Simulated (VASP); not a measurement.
Set up this calculation in VASP 6.6.1, as the native input.

```
Task                   : single point
Functional             : PBEsol
Potentials or basis    : VASP PAW PBE potentials, release 64 (Al, O)
Cutoff                 : 520 eV
k mesh                 : 1 × 1 × 1
Occupations            : fermi-dirac, width 0.05 eV
Spin                   : no spin polarisation
Dipole correction      : no
Further INCAR settings : LREAL = Auto; ALGO = Normal; EDIFF = 1e-06; NBANDS = 354
```

The structure of Al2O3 lies in POSCAR:

```
Al2O3
1.0
   10.2162120000      0.0000000000      0.0000000000
   -5.1081060000      8.8474990000      0.0000000000
    0.0000000000      0.0000000000     13.9245270000
Al O
48 72
Direct
    0.3054260000      0.2365920000      0.1283040000
    0.0790780000      0.5690740000      0.0549130000
    0.7928230000      0.2024000000      0.2003110000
    0.7179520000      0.7604370000      0.2288860000
    0.1929930000      0.5173920000      0.8366570000
    0.0902230000      0.7109200000      0.8817970000
    0.3628430000      0.5652310000      0.0971220000
    0.5006990000      0.1328980000      0.2098680000
    0.9221500000      0.4186920000      0.3481840000
    0.9327600000      0.0711530000      0.0793030000
    0.6817960000      0.5269870000      0.4027560000
    0.5576260000      0.9055230000      0.3357830000
    0.2584210000      0.6252780000      0.3857960000
    0.2544730000      0.9979660000      0.3907660000
    0.0047150000      0.7081320000      0.4933610000
    0.7586330000      0.0765250000      0.5378400000
    0.1169680000      0.2797220000      0.3001420000
    0.0598410000      0.9455860000      0.2170070000
    0.1974680000      0.7207320000      0.2319320000
    0.4742210000      0.4668390000      0.2577720000
    0.0468710000      0.0070200000      0.8668520000
    0.9552210000      0.2664310000      0.9211140000
    0.2772730000      0.9736180000      0.0084820000
    0.7180350000      0.4399640000      0.1877670000
    0.0326580000      0.3107440000      0.5404220000
    0.3411560000      0.8225880000      0.5329640000
    0.5461770000      0.7901700000      0.6840450000
    0.7075650000      0.5814360000      0.6382010000
    0.7433590000      0.9682910000      0.8538710000
    0.8040410000      0.4335700000      0.8290080000
    0.4214780000      0.1521200000      0.8545410000
    0.4813950000      0.4789340000      0.7587710000
    0.0303190000      0.6043510000      0.6702390000
    0.2864440000      0.5290080000      0.6271030000
    0.7753650000      0.3790660000      0.5243470000
    0.7713030000      0.6854910000      0.8682690000
    0.3299020000      0.3771400000      0.4760990000
    0.5879710000      0.7258650000      0.4850970000
    0.5372040000      0.1432320000      0.4461320000
    0.0444360000      0.0494590000      0.4326280000
    0.4483860000      0.3962920000      0.9405360000
    0.6504030000      0.8141000000      0.0388900000
    0.6826000000      0.3258600000      0.0151430000
    0.8663360000      0.6686460000      0.0593930000
    0.9944430000      0.1895980000      0.7319750000
    0.1640980000      0.9564050000      0.7079950000
    0.5398410000      0.2231500000      0.6783400000
    0.4561060000      0.8401920000      0.9084910000
    0.0504130000      0.0709430000      0.3046100000
    0.2195070000      0.0738360000      0.9338770000
    0.8749110000      0.5600290000      0.4146160000
    0.4330410000      0.1004010000      0.3331380000
    0.5084690000      0.2660120000      0.9641790000
    0.3434840000      0.3913740000      0.0433950000
    0.6637580000      0.2402140000      0.1246890000
    0.9355610000      0.5568060000      0.1290400000
    0.1977720000      0.4174470000      0.4039670000
    0.8978290000      0.7836830000      0.1755670000
    0.7596160000      0.9191890000      0.1407890000
    0.5230780000      0.6296900000      0.1771830000
    0.1048720000      0.0843190000      0.1246190000
    0.6550710000      0.9538720000      0.9634400000
    0.1041660000      0.4666110000      0.9625430000
    0.9707570000      0.0974630000      0.9535800000
    0.0911800000      0.8560430000      0.8166610000
    0.3647110000      0.7470010000      0.6390280000
    0.6882830000      0.4927770000      0.0693650000
    0.2724010000      0.3611540000      0.2202440000
    0.0971780000      0.7949490000      0.6261030000
    0.3678800000      0.7691640000      0.2904730000
    0.6451740000      0.1949630000      0.5833340000
    0.6125570000      0.6629450000      0.6971000000
    0.9362970000      0.1124790000      0.4809890000
    0.1707460000      0.8768100000      0.2711690000
    0.7572710000      0.3445080000      0.2780990000
    0.6115570000      0.0378850000      0.2367140000
    0.0966290000      0.5659100000      0.3073440000
    0.2465420000      0.1756520000      0.4374070000
    0.5399000000      0.3947120000      0.6527790000
    0.1722900000      0.6967780000      0.4716540000
    0.9128660000      0.2267310000      0.0992160000
    0.1318100000      0.7719800000      0.0127620000
    0.6277310000      0.2670830000      0.7914880000
    0.4542030000      0.7031250000      0.0055850000
    0.8401560000      0.1480290000      0.8119990000
    0.8451310000      0.8747240000      0.8303700000
    0.5716290000      0.5636880000      0.8783100000
    0.6583830000      0.8843800000      0.5780970000
    0.4870360000      0.3151150000      0.2011310000
    0.2294760000      0.6206920000      0.1338400000
    0.2675210000      0.7115100000      0.8637560000
    0.6924040000      0.5692160000      0.2723600000
    0.6157810000      0.3420740000      0.4545010000
    0.4415540000      0.7687010000      0.4477170000
    0.9048470000      0.3420150000      0.4686950000
    0.6459400000      0.0542130000      0.4299010000
    0.8628220000      0.5430090000      0.5971970000
    0.4298990000      0.5588370000      0.5422060000
    0.7176810000      0.6542660000      0.5088860000
    0.0590750000      0.8878460000      0.4445020000
    0.6698680000      0.8097580000      0.3456280000
    0.3428820000      0.0649350000      0.1218370000
    0.4797830000      0.4762160000      0.3847930000
    0.9434120000      0.2660160000      0.2884600000
    0.3793380000      0.3071450000      0.8260980000
    0.4145080000      0.9886640000      0.9244420000
    0.0984470000      0.4951760000      0.6145590000
    0.7838350000      0.7639870000      0.9971060000
    0.3626430000      0.9979990000      0.4992230000
    0.2041000000      0.3270740000      0.5835410000
    0.0802610000      0.0723830000      0.7372240000
    0.8889900000      0.6124720000      0.9260170000
    0.3638130000      0.0721950000      0.7239140000
    0.0159960000      0.5399680000      0.7910750000
    0.8958360000      0.1972420000      0.6311380000
    0.7864350000      0.5788560000      0.7614860000
    0.0990390000      0.3234270000      0.8219840000
    0.5633230000      0.8697700000      0.7968270000
    0.3380680000      0.5349260000      0.7500560000
    0.8159800000      0.3320730000      0.9341240000
```

One way to write it, as run:

INCAR

```
PREC = Accurate
ENCUT = 520
EDIFF = 1E-6
ISMEAR = -1
SIGMA = 0.05
LREAL = Auto
LASPH = T
NELM = 80
ALGO = Normal
ISIF = 2
LWAVE = F
LCHARG = F
GGA = PS
NBANDS = 354
```

KPOINTS

```
Automatic mesh
0
Gamma
  1 1 1
```

Potentials or basis: VASP PAW PBE potentials, release 64 (Al, O).

Launch:

```sh
$ cat potpaw_PBE.64/Al/POTCAR potpaw_PBE.64/O/POTCAR > POTCAR
$ mpirun -np 1 vasp_gam > vasp.out
```

Results of the run:

```yaml
Pressure: 1.3 GPa
Largest_force: 0.064 eV/Å
Band_gap_on_the_k_mesh: 3.29 eV
```

Caveat: the k points lie up to 0.71 Å⁻¹ apart; the PAW data sets were made with another functional, which shifts forces and pressure a little.

It took 27 min on 1 thread of AMD EPYC 7R13 Processor (Zen 3), on a shared host, peak memory 1.3 GiB.
